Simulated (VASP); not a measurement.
# ZrSe2 in VASP: single point with PBE+D4

Aim: the single point of ZrSe2 with PBE+D4.

All numbers are computed with VASP 6.6.1; they aren't measurements. Logs are shortened: lines on timing, memory, paths and dates and some standing lists are left out, and cuts for length are marked.

### 1 The cell of the first run

The cell holds a slab with vacuum, 3 atoms: a = 3.711 Å, b = 3.711 Å, c = 24.260 Å, α = 90.00°, β = 90.00°, γ = 120.00°.

### 2 Single point, PBE+D4

File INCAR:

```
PREC = Accurate
ENCUT = 400
EDIFF = 1E-6
ISMEAR = 0
SIGMA = 0.04
LREAL = False
LASPH = True
NELM = 120
ALGO = Normal
ISIF = 2
LWAVE = False
LCHARG = False
LDIPOL = True
IDIPOL = 3
DIPOL = 0.5 0.5 0.621
GGA = PE
IVDW = 13
NBANDS = 19
GGA_COMPAT = False
NELMDL = -8
```

File KPOINTS:

```
Automatic mesh
0
Gamma
  12 12 1
```

File POSCAR:

```
ZrSe2
1.0
    3.7110028940      0.0000000000      0.0000000000
   -1.8555014470      3.2138227797      0.0000000000
    0.0000000000      0.0000000000     24.2600000000
Se Zr
2 1
Direct
    0.3333333333      0.6666666667      0.5541872547
    0.6666666667      0.3333333333      0.6870703175
    0.0000000000      0.0000000000      0.6205650368
```

Potentials or basis: VASP PAW PBE potentials, release 64 (Se, Zr_sv).

On the command line:

```sh
$ cat potpaw_PBE.64/Se/POTCAR potpaw_PBE.64/Zr_sv/POTCAR > POTCAR
$ mpirun -np 1 vasp_std > vasp.out
```

OUTCAR:

```text
PREC = Accurate
   ENCUT = 400
   EDIFF = 1E-6
   ISMEAR = 0
   LREAL = False
   LASPH = True
   NELM = 120
   ISIF = 2
   GGA = PE
   IVDW = 13
   NELMDL = -8

 ion  position               nearest neighbor table
   1  0.333  0.667  0.554-   3 2.68   3 2.68   3 2.68
   2  0.667  0.333  0.687-   3 2.68   3 2.68   3 2.68
   3  0.000  0.000  0.621-   1 2.68   1 2.68   1 2.68   2 2.68   2 2.68   2 2.68

  LATTYP: Found a hexagonal cell.
 ALAT       =     3.7110028940
 C/A-ratio  =     6.5373163786

  Lattice vectors:

 A1 = (   3.7110028940,   0.0000000000,   0.0000000000)
 A2 = (  -1.8555014470,   3.2138227797,   0.0000000000)
 A3 = (   0.0000000000,   0.0000000000,  24.2600000000)

Analysis of symmetry for initial positions (statically):
=====================================================================
 Subroutine PRICEL returns:
 Original cell was already a primitive cell.

 Routine SETGRP: Setting up the symmetry group for a
 hexagonal supercell.

 Subroutine GETGRP returns: Found  6 space group operations
 (whereof  6 operations were pure point group operations)
 out of a pool of 24 trial point group operations.

The static configuration has the point symmetry C_3v.

Analysis of symmetry for dynamics (positions and initial velocities):
=====================================================================
 Subroutine PRICEL returns:
 Original cell was already a primitive cell.

 Routine SETGRP: Setting up the symmetry group for a
 hexagonal supercell.

 Subroutine GETGRP returns: Found  6 space group operations
 (whereof  6 operations were pure point group operations)
 out of a pool of 24 trial point group operations.

The dynamic configuration has the point symmetry C_3v.

 Subroutine INISYM returns: Found  6 space group operations
 (whereof  6 operations are pure point group operations),
 and found     1 'primitive' translations

----------------------------------------------------------------------------------------

                                     Primitive cell

  volume of cell :     289.3370

  direct lattice vectors                    reciprocal lattice vectors
     3.711002894  0.000000000  0.000000000     0.269468936  0.155577963  0.000000000
    -1.855501447  3.213822780  0.000000000     0.000000000  0.311155925  0.000000000
     0.000000000  0.000000000 24.260000000     0.000000000  0.000000000  0.041220115

  length of vectors
     3.711002894  3.711002894 24.260000000     0.311155925  0.311155925  0.041220115

  position of ions in fractional coordinates (direct lattice)
     0.333333333  0.666666667  0.554187255
     0.666666667  0.333333333  0.687070318
     0.000000000  0.000000000  0.620565037

  ion indices of the primitive-cell ions
   primitive index   ion index
                 1           1
                 2           2
                 3           3

----------------------------------------------------------------------------------------

 KPOINTS: Automatic mesh

Automatic generation of k-mesh.
 Grid dimensions read from file:
 generate k-points for:   12   12    1

 Generating k-lattice:

  Cartesian coordinates                     Fractional coordinates (reciprocal lattice)
     0.022455745  0.012964830  0.000000000     0.083333333 -0.000000000  0.000000000
     0.000000000  0.025929660  0.000000000     0.000000000  0.083333333  0.000000000
     0.000000000  0.000000000  0.041220115     0.000000000  0.000000000  1.000000000

  Length of vectors
     0.025929660  0.025929660  0.041220115

  Shift w.r.t. Gamma in fractional coordinates (k-lattice)
     0.000000000  0.000000000  0.000000000

 Subroutine IBZKPT returns following result:
 ===========================================

 Found     19 irreducible k-points:

 Following reciprocal coordinates:
            Coordinates               Weight
  0.000000  0.000000  0.000000      1.000000
  0.083333  0.000000  0.000000      6.000000
  0.166667  0.000000  0.000000      6.000000
  0.250000  0.000000  0.000000      6.000000
  0.333333  0.000000  0.000000      6.000000
  0.416667  0.000000  0.000000      6.000000
[... 11 lines left out ...]
  0.333333  0.250000  0.000000     12.000000
  0.333333  0.333333  0.000000      2.000000
   k-points           NKPTS =     19   k-points in BZ     NKDIM =     19   number of bands    NBANDS=     19
   number of dos      NEDOS =    301   number of ions     NIONS =      3
   total plane-waves  NPLWV =  92160
   dimension x,y,z NGX =    24 NGY =   24 NGZ =  160
   dimension x,y,z NGXF=    48 NGYF=   48 NGZF=  320
   ions per type =               2   1
   NGX,Y,Z   is equivalent  to a cutoff of  10.75, 10.75, 10.96 a.u.
   NGXF,Y,Z  is equivalent  to a cutoff of  21.50, 21.50, 21.93 a.u.
 SYSTEM =  unknown system
   PREC   = accura    normal or accurate (medium, high low for compatibility)
   ISTART =      0    job   : 0-new  1-cont  2-samecut
   ICHARG =      2    charge: 1-file 2-atom 10-const
   ISPIN  =      1    spin polarized calculation?
   LNONCOLLINEAR =      F non collinear calculations
   LSORBIT =      F    spin-orbit coupling
   LASPH  =      T    aspherical Exc in radial PAW
   ENCUT  =  400.0 eV  29.40 Ry    5.42 a.u.   6.05  6.05 39.56*2*pi/ulx,y,z
   NELM   =    120;   NELMIN=  2; NELMDL= -8     # of ELM steps
   EDIFF  = 0.1E-05   stopping-criterion for ELM
   LREAL  =      F    real-space projection
   EDIFFG = 0.1E-04   stopping-criterion for IOM
   NSW    =      0    number of steps for IOM
   IBRION =     -1    ionic relax: 0-MD 1-quasi-New 2-CG
   NFREE  =      0    steps in history (QN), initial steepest desc. (CG)
   ISIF   =      2    stress and relaxation
   ISYM   =      2    0-nonsym 1-usesym 2-fastsym
   POTIM  = 0.5000    time-step for ionic-motion
   TEBEG  =    0.0;   TEEND  =   0.0 temperature during run
   PSTRESS=    0.0 pullay stress
   NELECT =      24.0000    total number of electrons
   NUPDOWN=      -1.0000    fix difference up-down
   EMIN   =  10.00;   EMAX   =-10.00  energy-range for DOS
   EFERMI =   0.00;   METHOD = LEGACY
   ISMEAR =     0;   SIGMA  =   0.04  broadening in eV -4-tet -1-fermi 0-gaus
   EFERMI_NEDOS =   21; number of points for ismear=-14 and -15
   IALGO  =     38    algorithm
   IMIX   =      4    mixing-type and parameters
     AMIX     =   0.40;   BMIX     =  1.00
     AMIX_MAG =   1.60;   BMIX_MAG =  1.00
  volume/ion in A,a.u.               =      96.45       650.85
  Fermi-wavevector in a.u.,A,eV,Ry     =   0.713966  1.349199  6.935526  0.509747
  Thomas-Fermi vector in A             =   1.801742
   LORBIT       =      0    0 simple, 1 ext, 2 COOP (PROOUT), +10 PAW based schemes
   GGA     = PE    functional components
   LHFCALC =     F    Hartree Fock is set to
   AEXX    =    0.0000 exact exchange contribution
   IVDW    =    13    specifies the selected vdW correction
   LEPSILON=     F    determine dielectric tensor
   LRPA    =     F    only Hartree local field effects (RPA)
 non-spin polarized calculation
 Gauss-broadening in eV      SIGMA  =   0.04
  energy-cutoff  :      400.00
  volume of cell :      289.34
 maximum number of plane-waves:      5358
   NGX = 13   NGY = 13   NGZ = 79

 dipolmoment           0.000000      0.000000     -0.000001 electrons x Angstroem

 number of electron      23.9999995 magnetization

 dipolmoment           0.000000      0.000000      0.000489 electrons x Angstroem

 Free energy of the ion-electron system (eV)
  ---------------------------------------------------
  ext. energy  EPLUGINS =         0.00000000
  ---------------------------------------------------
  free energy    TOTEN  =       -19.55762775 eV

  energy without entropy =      -19.55762753  energy(sigma->0) =      -19.55762764

 E-fermi :  -2.6963     XC(G=0):  -2.9135

 val. band max:       -2.8092322112   @ k =   0.0000   0.0000   0.0000
 cond. band min:      -2.5806225045   @ k =   0.5000   0.0000   0.0000
 fundamental gap:      0.2286097067
 Fermi energy:        -2.6962722819

 k-point     1 :       0.0000    0.0000    0.0000
  band No.  band energies     occupation
      1     -52.2608      2.00000
      2     -30.3205      2.00000
      3     -30.1941      2.00000
      4     -30.1941      2.00000
      5     -15.9899      2.00000
      6     -15.1057      2.00000
[... 11 lines left out ...]
     18       1.6349      0.00000
     19       2.2563      0.00000

 k-point     2 :       0.0833    0.0000    0.0000
  band No.  band energies     occupation
      1     -52.2597      2.00000
      2     -30.3169      2.00000
      3     -30.2095      2.00000
      4     -30.1974      2.00000
      5     -15.9237      2.00000
      6     -15.0997      2.00000
[... 11 lines left out ...]
     18       1.8981      0.00000
     19       2.3890      0.00000

 k-point     3 :       0.1667    0.0000    0.0000
  band No.  band energies     occupation
      1     -52.2567      2.00000
      2     -30.3071      2.00000
      3     -30.2512      2.00000
      4     -30.2065      2.00000
      5     -15.7387      2.00000
      6     -15.0819      2.00000
[... 11 lines left out ...]
     18       2.4299      0.00000
     19       2.7417      0.00000

 k-point     4 :       0.2500    0.0000    0.0000
  band No.  band energies     occupation
      1     -52.2527      2.00000
      2     -30.3092      2.00000
      3     -30.2917      2.00000
      4     -30.2187      2.00000
      5     -15.4794      2.00000
      6     -15.0483      2.00000
[... 11 lines left out ...]
     18       2.9794      0.00000
     19       3.2491      0.00000

 k-point     5 :       0.3333    0.0000    0.0000
  band No.  band energies     occupation
      1     -52.2486      2.00000
      2     -30.3637      2.00000
      3     -30.2790      2.00000
      4     -30.2310      2.00000
      5     -15.2454      2.00000
      6     -14.9654      2.00000
[... 11 lines left out ...]
     18       3.1946      0.00000
     19       3.8189      0.00000

 k-point     6 :       0.4167    0.0000    0.0000
  band No.  band energies     occupation
      1     -52.2457      2.00000
      2     -30.4039      2.00000
      3     -30.2690      2.00000
      4     -30.2399      2.00000
      5     -15.1502      2.00000
      6     -14.8086      2.00000
[... 11 lines left out ...]
     18       2.7321      0.00000
     19       3.2545      0.00000

 k-point     7 :       0.5000    0.0000    0.0000
  band No.  band energies     occupation
      1     -52.2446      2.00000
      2     -30.4184      2.00000
      3     -30.2652      2.00000
      4     -30.2431      2.00000
      5     -15.1319      2.00000
      6     -14.7292      2.00000
[... 11 lines left out ...]
     18       2.5131      0.00000
     19       3.1486      0.00000

 k-point     8 :       0.0833    0.0833    0.0000
  band No.  band energies     occupation
      1     -52.2577      2.00000
      2     -30.3101      2.00000
      3     -30.2373      2.00000
      4     -30.2044      2.00000
      5     -15.7978      2.00000
      6     -15.0880      2.00000
[... 146 lines left out ...]
 k-point    15 :       0.3333    0.1667    0.0000
  band No.  band energies     occupation
      1     -52.2446      2.00000
      2     -30.3890      2.00000
      3     -30.2744      2.00000
      4     -30.2645      2.00000
      5     -15.0379      2.00000
      6     -14.8350      2.00000
[... 11 lines left out ...]
     18       3.6826      0.00000
     19       4.0017      0.00000

 k-point    16 :       0.4167    0.1667    0.0000
  band No.  band energies     occupation
      1     -52.2436      2.00000
      2     -30.3987      2.00000
      3     -30.2793      2.00000
      4     -30.2624      2.00000
      5     -15.0264      2.00000
      6     -14.7621      2.00000
[... 11 lines left out ...]
     18       3.5319      0.00000
     19       3.9010      0.00000

 k-point    17 :       0.2500    0.2500    0.0000
  band No.  band energies     occupation
      1     -52.2446      2.00000
      2     -30.3749      2.00000
      3     -30.2886      2.00000
      4     -30.2648      2.00000
      5     -14.9559      2.00000
      6     -14.9208      2.00000
[... 11 lines left out ...]
     18       4.2360      0.00000
     19       4.2739      0.00000

 k-point    18 :       0.3333    0.2500    0.0000
  band No.  band energies     occupation
      1     -52.2431      2.00000
      2     -30.3765      2.00000
      3     -30.3109      2.00000
      4     -30.2607      2.00000
      5     -14.9313      2.00000
      6     -14.8155      2.00000
[... 11 lines left out ...]
     18       4.2613      0.00000
     19       4.3898      0.00000

 k-point    19 :       0.3333    0.3333    0.0000
  band No.  band energies     occupation
      1     -52.2426      2.00000
      2     -30.3484      2.00000
      3     -30.3481      2.00000
      4     -30.2591      2.00000
      5     -14.8550      2.00000
      6     -14.8456      2.00000
[... 11 lines left out ...]
     18       4.3443      0.00000
     19       5.0548      0.00000

------------------------ aborting loop because EDIFF is reached ----------------------------------------

 vacuum level on the upper side and lower side of the slab       (xc-potential included)        -0.031        -0.021

  DFT-D4 for vdW energy calculation

  Edisp (eV):   -0.68928

  FORCE on cell =-STRESS in cart. coord.  units (eV):
  Direction    XX          YY          ZZ          XY          YZ          ZX
  --------------------------------------------------------------------------------------
  -------------------------------------------------------------------------------------
  Total       0.92896     0.92896     0.02678     0.00000     0.00000     0.00000
  in kB       5.14405     5.14405     0.14831     0.00000     0.00000     0.00000
  external pressure =        3.48 kB  Pullay stress =        0.00 kB

 VOLUME and BASIS-vectors are now :
 -----------------------------------------------------------------------------
  energy-cutoff  :      400.00
  volume of cell :      289.34
      direct lattice vectors                 reciprocal lattice vectors
     3.711002894  0.000000000  0.000000000     0.269468936  0.155577963  0.000000000
    -1.855501447  3.213822780  0.000000000     0.000000000  0.311155925  0.000000000
     0.000000000  0.000000000 24.260000000     0.000000000  0.000000000  0.041220115

 POSITION                                       TOTAL-FORCE (eV/Angst)
 -----------------------------------------------------------------------------------
     -0.00000      2.14255     13.44458        -0.000000     -0.000000     -0.031178
      1.85550      1.07127     16.66833         0.000000      0.000000      0.008350
      0.00000      0.00000     15.05491         0.000000     -0.000000      0.022828
 -----------------------------------------------------------------------------------
    total drift:                                0.000000     -0.000000      0.000109

  FREE ENERGIE OF THE ION-ELECTRON SYSTEM (eV)
  ---------------------------------------------------
  free  energy   TOTEN  =       -20.2469048210 eV

  energy  without entropy=      -20.2469046030  energy(sigma->0) =      -20.24690471

 vacuum level on the upper side and lower side of the slab         2.495         2.488
```

Wall time 1.8 min (1 thread of Intel Xeon 8481C, shared host); peak memory 0.32 GiB.

Results:

```
Free energy                : -20.2469 eV
Largest force              : 0.031 eV/Å
Band gap on the k mesh     : 0.23 eV (least direct gap 1.07 eV)
Dispersion energy per atom : -0.230 eV
```

Forces in eV/Å, atoms in the order of the input:
```
Se   0.000  0.000 -0.031
Se   0.000  0.000  0.008
Zr   0.000  0.000  0.023
```

Levels at points of the mesh, in eV from the valence-band top:
| k point | band 10 | band 11 | band 12 | band 13 | band 14 | band 15 |
| --- | --- | --- | --- | --- | --- | --- |
| (0.00, 0.00, 0.00) | -1.41 | 0.00 | 0.00 | 1.07 | 1.07 | 1.48 |
| (0.50, 0.00, 0.00) | -2.54 | -1.69 | -1.07 | 0.23 | 2.71 | 3.14 |

Caveat: semilocal functionals underestimate gaps, and a narrow one can read as zero.
